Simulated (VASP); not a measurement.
# Ca2C in VASP: a series of runs

Ca2C is run at these levels: PBE; tasks: single point.

Everything below comes from runs of VASP 6.6.1. Logs are shortened: lines on timing, memory, paths and dates and some standing lists are left out, and cuts for length are marked.

**1. The cell of the first run**

The cell holds a sheet with vacuum, 3 atoms: a = 4.608 Å, b = 4.608 Å, c = 23.800 Å, α = 90.00°, β = 90.00°, γ = 120.00°.

The cell was generated, and may not be a known phase.

**2. Single point, PBE**

The input, INCAR:

```
  PREC = Accurate
  ENCUT = 520
  EDIFF = 1E-6
  ISMEAR = 0
  SIGMA = 0.1
  LREAL = False
  LASPH = True
  NELM = 120
  ALGO = Normal
  ISIF = 2
  LWAVE = False
  LCHARG = False
  LDIPOL = True
  IDIPOL = 3
  DIPOL = 0.5 0.5 0.294
  GGA = PE
  NBANDS = 19
  GGA_COMPAT = False
  NELMDL = -8
```

The input, KPOINTS:

```
regular mesh
0
Gamma
  3 3 1
```

The input, POSCAR:

```
Ca2C
1.0
    4.6075048058      0.0000002295      0.0000000000
   -2.3037526017      3.9902160951      0.0000000000
    0.0000000000      0.0000000000     23.8000000000
Ca C
2 1
Direct
    0.3333333333      0.6666666667      0.2941176471
    0.6666666667      0.3333333333      0.2941176471
    0.0000000000      0.0000000000      0.2941176471
```

Potentials or basis: VASP PAW PBE potentials, release 64 (Ca_sv, C).

Run with:

```sh
$ cat potpaw_PBE.64/Ca_sv/POTCAR potpaw_PBE.64/C/POTCAR > POTCAR
$ mpirun -np 1 vasp_std > vasp.out
```

OUTCAR:

```text
PREC = Accurate
   ENCUT = 520
   EDIFF = 1E-6
   ISMEAR = 0
   LREAL = False
   LASPH = True
   NELM = 120
   ISIF = 2
   GGA = PE
   NELMDL = -8

 ion  position               nearest neighbor table
   1  0.333  0.667  0.294-   2 2.66   2 2.66   2 2.66
   2  0.667  0.333  0.294-   1 2.66   1 2.66   1 2.66
   3  0.000  0.000  0.294-

  LATTYP: Found a hexagonal cell.
 ALAT       =     4.6075048058
 C/A-ratio  =     5.1654856594

  Lattice vectors:

 A1 = (   4.6075048058,   0.0000002295,   0.0000000000)
 A2 = (  -2.3037526017,   3.9902160951,   0.0000000000)
 A3 = (   0.0000000000,   0.0000000000,  23.8000000000)

Analysis of symmetry for initial positions (statically):
=====================================================================
 Subroutine PRICEL returns:
 Original cell was already a primitive cell.

 Routine SETGRP: Setting up the symmetry group for a
 hexagonal supercell.

 Subroutine GETGRP returns: Found 24 space group operations
 (whereof 12 operations were pure point group operations)
 out of a pool of 24 trial point group operations.

The static configuration has the point symmetry C_6v.
 The point group associated with its full space group is D_6h.

Analysis of symmetry for dynamics (positions and initial velocities):
=====================================================================
 Subroutine PRICEL returns:
 Original cell was already a primitive cell.

 Routine SETGRP: Setting up the symmetry group for a
 hexagonal supercell.

 Subroutine GETGRP returns: Found 24 space group operations
 (whereof 12 operations were pure point group operations)
 out of a pool of 24 trial point group operations.

The dynamic configuration has the point symmetry C_6v.
 The point group associated with its full space group is D_6h.

 Subroutine INISYM returns: Found 24 space group operations
 (whereof 12 operations are pure point group operations),
 and found     1 'primitive' translations

----------------------------------------------------------------------------------------

                                     Primitive cell

  volume of cell :     437.5616

  direct lattice vectors                    reciprocal lattice vectors
     4.607504806  0.000000230  0.000000000     0.217037206  0.125306504  0.000000000
    -2.303752602  3.990216095  0.000000000    -0.000000012  0.250612986  0.000000000
     0.000000000  0.000000000 23.800000000     0.000000000  0.000000000  0.042016807

  length of vectors
     4.607504806  4.607504806 23.800000000     0.250612986  0.250612986  0.042016807

  position of ions in fractional coordinates (direct lattice)
     0.333333333  0.666666667  0.294117647
     0.666666667  0.333333333  0.294117647
     0.000000000  0.000000000  0.294117647

  ion indices of the primitive-cell ions
   primitive index   ion index
                 1           1
                 2           2
                 3           3

----------------------------------------------------------------------------------------

 KPOINTS: regular mesh

Automatic generation of k-mesh.
 Grid dimensions read from file:
 generate k-points for:    3    3    1

 Generating k-lattice:

  Cartesian coordinates                     Fractional coordinates (reciprocal lattice)
     0.072345735  0.041768835  0.000000000     0.333333333  0.000000000  0.000000000
    -0.000000004  0.083537662  0.000000000     0.000000000  0.333333333  0.000000000
     0.000000000  0.000000000  0.042016807     0.000000000  0.000000000  1.000000000

  Length of vectors
     0.083537662  0.083537662  0.042016807

  Shift w.r.t. Gamma in fractional coordinates (k-lattice)
     0.000000000  0.000000000  0.000000000

 Subroutine IBZKPT returns following result:
 ===========================================

 Found      3 irreducible k-points:

 Following reciprocal coordinates:
            Coordinates               Weight
  0.000000  0.000000  0.000000      1.000000
  0.333333 -0.000000  0.000000      6.000000
  0.333333  0.333333  0.000000      2.000000
   k-points           NKPTS =      3   k-points in BZ     NKDIM =      3   number of bands    NBANDS=     19
   number of dos      NEDOS =    301   number of ions     NIONS =      3
   total plane-waves  NPLWV = 233280
   dimension x,y,z NGX =    36 NGY =   36 NGZ =  180
   dimension x,y,z NGXF=    72 NGYF=   72 NGZF=  360
   ions per type =               2   1
   NGX,Y,Z   is equivalent  to a cutoff of  12.99, 12.99, 12.57 a.u.
   NGXF,Y,Z  is equivalent  to a cutoff of  25.98, 25.98, 25.15 a.u.
 SYSTEM =  unknown system
   PREC   = accura    normal or accurate (medium, high low for compatibility)
   ISTART =      0    job   : 0-new  1-cont  2-samecut
   ICHARG =      2    charge: 1-file 2-atom 10-const
   ISPIN  =      1    spin polarized calculation?
   LNONCOLLINEAR =      F non collinear calculations
   LSORBIT =      F    spin-orbit coupling
   LASPH  =      T    aspherical Exc in radial PAW
   ENCUT  =  520.0 eV  38.22 Ry    6.18 a.u.   8.57  8.57 44.25*2*pi/ulx,y,z
   NELM   =    120;   NELMIN=  2; NELMDL= -8     # of ELM steps
   EDIFF  = 0.1E-05   stopping-criterion for ELM
   LREAL  =      F    real-space projection
   EDIFFG = 0.1E-04   stopping-criterion for IOM
   NSW    =      0    number of steps for IOM
   IBRION =     -1    ionic relax: 0-MD 1-quasi-New 2-CG
   NFREE  =      0    steps in history (QN), initial steepest desc. (CG)
   ISIF   =      2    stress and relaxation
   ISYM   =      2    0-nonsym 1-usesym 2-fastsym
   POTIM  = 0.5000    time-step for ionic-motion
   TEBEG  =    0.0;   TEEND  =   0.0 temperature during run
   PSTRESS=    0.0 pullay stress
   NELECT =      24.0000    total number of electrons
   NUPDOWN=      -1.0000    fix difference up-down
   EMIN   =  10.00;   EMAX   =-10.00  energy-range for DOS
   EFERMI =   0.00;   METHOD = LEGACY
   ISMEAR =     0;   SIGMA  =   0.10  broadening in eV -4-tet -1-fermi 0-gaus
   EFERMI_NEDOS =   21; number of points for ismear=-14 and -15
   IALGO  =     38    algorithm
   IMIX   =      4    mixing-type and parameters
     AMIX     =   0.40;   BMIX     =  1.00
     AMIX_MAG =   1.60;   BMIX_MAG =  1.00
  volume/ion in A,a.u.               =     145.85       984.27
  Fermi-wavevector in a.u.,A,eV,Ry     =   0.622012  1.175432  5.264082  0.386899
  Thomas-Fermi vector in A             =   1.681719
   LORBIT       =      0    0 simple, 1 ext, 2 COOP (PROOUT), +10 PAW based schemes
   GGA     = PE    functional components
   LHFCALC =     F    Hartree Fock is set to
   AEXX    =    0.0000 exact exchange contribution
   IVDW    =     0    specifies the selected vdW correction
   LEPSILON=     F    determine dielectric tensor
   LRPA    =     F    only Hartree local field effects (RPA)
 non-spin polarized calculation
 Gauss-broadening in eV      SIGMA  =   0.10
  energy-cutoff  :      520.00
  volume of cell :      437.56
 maximum number of plane-waves:     11831
 NGX is ok and might be reduce to    36

 dipolmoment           0.000000      0.000000     -0.000000 electrons x Angstroem

 number of electron      24.0000002 magnetization

 dipolmoment           0.000000      0.000000      0.000004 electrons x Angstroem

 Free energy of the ion-electron system (eV)
  ---------------------------------------------------
  ext. energy  EPLUGINS =         0.00000000
  ---------------------------------------------------
  free energy    TOTEN  =        -8.89324804 eV

  energy without entropy =       -8.89324804  energy(sigma->0) =       -8.89324804

 E-fermi :  -2.4988     XC(G=0):  -1.9519

 val. band max:       -2.9422191026   @ k =   0.0000   0.0000   0.0000
 cond. band min:      -2.0628212188   @ k =   0.0000   0.0000   0.0000
 fundamental gap:      0.8793978838
 Fermi energy:        -2.4988033536

 k-point     1 :       0.0000    0.0000    0.0000
  band No.  band energies     occupation
      1     -43.8674      2.00000
      2     -43.3451      2.00000
      3     -25.3052      2.00000
      4     -25.3052      2.00000
      5     -24.9535      2.00000
      6     -24.5386      2.00000
      7     -24.0567      2.00000
      8     -24.0567      2.00000
      9     -10.4944      2.00000
     10      -3.4154      2.00000
     11      -3.4154      2.00000
     12      -2.9422      2.00000
     13      -2.0628      0.00000
     14      -0.2441      0.00000
     15      -0.2441      0.00000
     16       0.3719      0.00000
     17       0.8648      0.00000
     18       1.1218      0.00000
     19       1.1218      0.00000

 k-point     2 :       0.3333   -0.0000    0.0000
  band No.  band energies     occupation
      1     -43.7605      2.00000
      2     -43.4592      2.00000
      3     -25.4088      2.00000
      4     -25.1284      2.00000
      5     -24.8665      2.00000
      6     -24.6274      2.00000
      7     -24.2531      2.00000
      8     -23.9330      2.00000
      9     -10.1439      2.00000
     10      -4.0413      2.00000
     11      -3.0630      2.00000
     12      -2.9535      2.00000
     13      -1.0778      0.00000
     14      -0.7709      0.00000
     15      -0.3476      0.00000
     16      -0.0901      0.00000
     17       0.7886      0.00000
     18       1.1030      0.00000
     19       1.1634      0.00000

 k-point     3 :       0.3333    0.3333    0.0000
  band No.  band energies     occupation
      1     -43.6117      2.00000
      2     -43.6117      2.00000
      3     -25.5234      2.00000
      4     -24.7474      2.00000
      5     -24.7474      2.00000
      6     -24.6868      2.00000
      7     -24.6868      2.00000
      8     -23.8233      2.00000
      9     -10.0644      2.00000
     10      -3.1507      2.00000
     11      -3.1507      2.00000
     12      -3.1117      2.00000
     13      -0.3405      0.00000
     14      -0.3405      0.00000
     15      -0.2594      0.00000
     16      -0.0681      0.00000
     17      -0.0681      0.00000
     18       0.2900      0.00000
     19       0.2900      0.00000

------------------------ aborting loop because EDIFF is reached ----------------------------------------

 vacuum level on the upper side and lower side of the slab       (xc-potential included)        -0.005        -0.005

  FORCE on cell =-STRESS in cart. coord.  units (eV):
  Direction    XX          YY          ZZ          XY          YZ          ZX
  --------------------------------------------------------------------------------------
  -------------------------------------------------------------------------------------
  Total       -0.0135691     -0.0135691     -0.0216794      0.0000000     -0.0000000      0.0000000
  in kB       -0.0496847     -0.0496847     -0.0793813      0.0000000     -0.0000000      0.0000000
  external PRESSURE =      -0.0595836 kB  Pullay stress =       0.0000000 kB

 VOLUME and BASIS-vectors are now :
 -----------------------------------------------------------------------------
  energy-cutoff  :      520.00
  volume of cell :      437.56
      direct lattice vectors                 reciprocal lattice vectors
     4.607504806  0.000000230  0.000000000     0.217037206  0.125306504  0.000000000
    -2.303752602  3.990216095  0.000000000    -0.000000012  0.250612986  0.000000000
     0.000000000  0.000000000 23.800000000     0.000000000  0.000000000  0.042016807

 POSITION                                       TOTAL-FORCE (eV/Angst)
 -----------------------------------------------------------------------------------
     -0.00000      2.66014      7.00000        -0.000000      0.000000      0.000000
      2.30375      1.33007      7.00000         0.000000     -0.000000     -0.000000
      0.00000      0.00000      7.00000         0.000000     -0.000000      0.000000
 -----------------------------------------------------------------------------------
    total drift:                               -0.000000     -0.000000      0.000023

  FREE ENERGIE OF THE ION-ELECTRON SYSTEM (eV)
  ---------------------------------------------------
  free  energy   TOTEN  =        -8.8932480435 eV

  energy  without entropy=       -8.8932480435  energy(sigma->0) =       -8.89324804

 vacuum level on the upper side and lower side of the slab         1.022         1.022
```

It took 88 s on 1 thread of Intel Xeon 8481C, shared host; peak memory 0.52 GiB.

Results:

```
Free energy            : -8.8932 eV
Band gap on the k mesh : 0.88 eV
```

Caveat: the k points lie up to 0.52 Å⁻¹ apart.

**3. Single point, PBE**

This run uses another cell than the first one.

The input, INCAR:

```
SYSTEM = Ca2C
PREC = Accurate
ENCUT = 520
EDIFF = 1E-6
ISMEAR = 0
SIGMA = 0.1
LREAL = .FALSE.
LASPH = .TRUE.
NELM = 120
ALGO = Normal
ISIF = 2
LWAVE = .FALSE.
LCHARG = .FALSE.
LDIPOL = .TRUE.
IDIPOL = 3
DIPOL = 0.5 0.5 0.294
GGA = PE
NBANDS = 19
GGA_COMPAT = .FALSE.
NELMDL = -8
```

The input, KPOINTS:

```
Automatic mesh
0
G
  6 6 1
  0 0 0
```

The input, POSCAR:

```
Ca2C
1.0
    4.5951225652      0.0000002289      0.0000000000
   -2.2975614808      3.9794927605      0.0000000000
    0.0000000000      0.0000000000     23.8000000000
Ca C
2 1
Direct
    0.3333333333      0.6666666667      0.2941176471
    0.6666666667      0.3333333333      0.2941176471
    0.0000000000      0.0000000000      0.2941176471
```

Potentials or basis: VASP PAW PBE potentials, release 64 (Ca_sv, C).

Run with:

```sh
$ cat potpaw_PBE.64/Ca_sv/POTCAR potpaw_PBE.64/C/POTCAR > POTCAR
$ mpirun -np 1 vasp_std > vasp.out
```

Run time: 2.3 min. Hardware: 1 thread of Intel Xeon (Emerald Rapids), shared host; peak memory 0.55 GiB.

Results (log left out):

```
Free energy            : -8.8793 eV
Band gap on the k mesh : 0.79 eV (least direct gap 0.88 eV)
```

Levels at points of the mesh, in eV from the valence-band top:
| k point | band 8 | band 9 | band 10 | band 11 | band 12 | band 13 | band 14 | band 15 | band 16 | band 17 |
| --- | --- | --- | --- | --- | --- | --- | --- | --- | --- | --- |
| (0.00, 0.00, 0.00) | -21.18 | -7.64 | -0.56 | -0.56 | -0.09 | 0.79 | 2.61 | 2.61 | 3.22 | 3.71 |
| (0.50, 0.00, 0.00) | -21.01 | -7.19 | -1.05 | -0.15 | -0.07 | 1.95 | 2.06 | 2.45 | 2.69 | 3.30 |

Caveat: semilocal functionals underestimate gaps, and a narrow one can read as zero.

**4. Single point, PBE**

This run uses another cell than the first one.

The input, INCAR:

```
ALGO = Normal
DIPOL = 0.5 0.5 0.294
EDIFF = 1E-6
ENCUT = 520
GGA = PE
GGA_COMPAT = F
IDIPOL = 3
ISIF = 2
ISMEAR = 0
LASPH = T
LCHARG = T
LDIPOL = T
LELF = T
LREAL = F
LVACPOTAV = T
LVHAR = T
LWAVE = F
NBANDS = 19
NELM = 120
NELMDL = -8
PREC = Accurate
SIGMA = 0.02
```

The input, KPOINTS:

```
k-points
0
Gamma
  6 6 1
```

The input, POSCAR:

```
Ca2C
1.0
    4.5896803428      0.0000002286      0.0000000000
   -2.2948403694      3.9747796578      0.0000000000
    0.0000000000      0.0000000000     23.8000000000
Ca C
2 1
Direct
    0.3333333333      0.6666666667      0.2941176471
    0.6666666667      0.3333333333      0.2941176471
    0.0000000000      0.0000000000      0.2941176471
```

Run with:

```sh
$ cat potpaw_PBE.64/Ca_sv/POTCAR potpaw_PBE.64/C/POTCAR > POTCAR
$ mpirun -np 1 vasp_std > vasp.out
```

Run time: 2 min. Hardware: 1 thread of Intel Xeon 8481C, shared host; peak memory 0.55 GiB.

Results (log left out):

- Free energy: -8.8790 eV
- Band gap on the k mesh: 0.78 eV (least direct gap 0.88 eV)

Levels at points of the mesh, in eV from the valence-band top:
| k point | band 10 | band 11 | band 12 | band 13 | band 14 | band 15 |
| --- | --- | --- | --- | --- | --- | --- |
| (0.00, 0.00, 0.00) | -0.56 | -0.56 | -0.10 | 0.78 | 2.62 | 2.62 |
| (0.50, 0.00, 0.00) | -1.05 | -0.16 | -0.08 | 1.95 | 2.07 | 2.45 |

Caveat: semilocal functionals underestimate gaps, and a narrow one can read as zero.

**5. Single point, PBE**

The input, INCAR:

```
SYSTEM = Ca2C
  PREC = Accurate
  ENCUT = 520
  EDIFF = 1E-6
  ISMEAR = 0
  SIGMA = 0.1
  LREAL = .False.
  LASPH = .True.
  NELM = 120
  ALGO = Normal
  ISIF = 2
  LWAVE = .False.
  LCHARG = .False.
  LDIPOL = .True.
  IDIPOL = 3
  DIPOL = 0.5 0.5 0.294
  GGA = PE
  NBANDS = 19
  GGA_COMPAT = .False.
  NELMDL = -8
```

The input, KPOINTS:

```
regular mesh
0
Gamma
  6 6 1
  0 0 0
```

The input, POSCAR:

```
Ca2C
1.0
    4.6075048058      0.0000002295      0.0000000000
   -2.3037526017      3.9902160951      0.0000000000
    0.0000000000      0.0000000000     23.8000000000
Ca C
2 1
Direct
    0.3333333333      0.6666666667      0.2941176471
    0.6666666667      0.3333333333      0.2941176471
    0.0000000000      0.0000000000      0.2941176471
```

Run with:

```sh
$ cat potpaw_PBE.64/Ca_sv/POTCAR potpaw_PBE.64/C/POTCAR > POTCAR
$ mpirun -np 1 vasp_std > vasp.out
```

Run time: 2.4 min. Hardware: 1 thread of Intel Xeon 8481C, shared host; peak memory 0.53 GiB.

It converged, with:

* Free energy: -8.8793 eV
* Band gap on the k mesh: 0.79 eV (least direct gap 0.87 eV)

Levels at points of the mesh, in eV from the valence-band top:
```
           k point  band 8  band 9  band 10  band 11  band 12  band 13  band 14  band 15  band 16  band 17
(0.00, 0.00, 0.00)  -21.20   -7.63    -0.55    -0.55    -0.08     0.79     2.61     2.61     3.23     3.71
(0.50, 0.00, 0.00)  -21.04   -7.19    -1.06    -0.14    -0.07     1.95     2.04     2.45     2.68     3.29
```

Caveat: semilocal functionals underestimate gaps, and a narrow one can read as zero.

**6. The runs side by side**

```csv
cell,k mesh,smearing,gap on the mesh (eV)
"a = 4.608, b = 4.608, c = 23.800 Å, angles 90.0, 90.0, 120.0°, 3 atoms",3 × 3 × 1,gaussian 0.1 eV,0.88
"a = 4.595, b = 4.595, c = 23.800 Å, angles 90.0, 90.0, 120.0°, 3 atoms",6 × 6 × 1,gaussian 0.1 eV,0.79
"a = 4.590, b = 4.590, c = 23.800 Å, angles 90.0, 90.0, 120.0°, 3 atoms",6 × 6 × 1,gaussian 0.02 eV,0.78
"a = 4.608, b = 4.608, c = 23.800 Å, angles 90.0, 90.0, 120.0°, 3 atoms",6 × 6 × 1,gaussian 0.1 eV,0.79
```

Alike in all rows: task single point; level PBE; potentials or basis VASP PAW PBE potentials, release 64 (Ca_sv, C); no spin polarisation; cutoff (eV) 520.

Caveats: some runs use coarse meshes; semilocal functionals underestimate gaps, and a narrow one can read as zero (at least some runs).

Absolute energies hang on the potentials; compare differences alone.
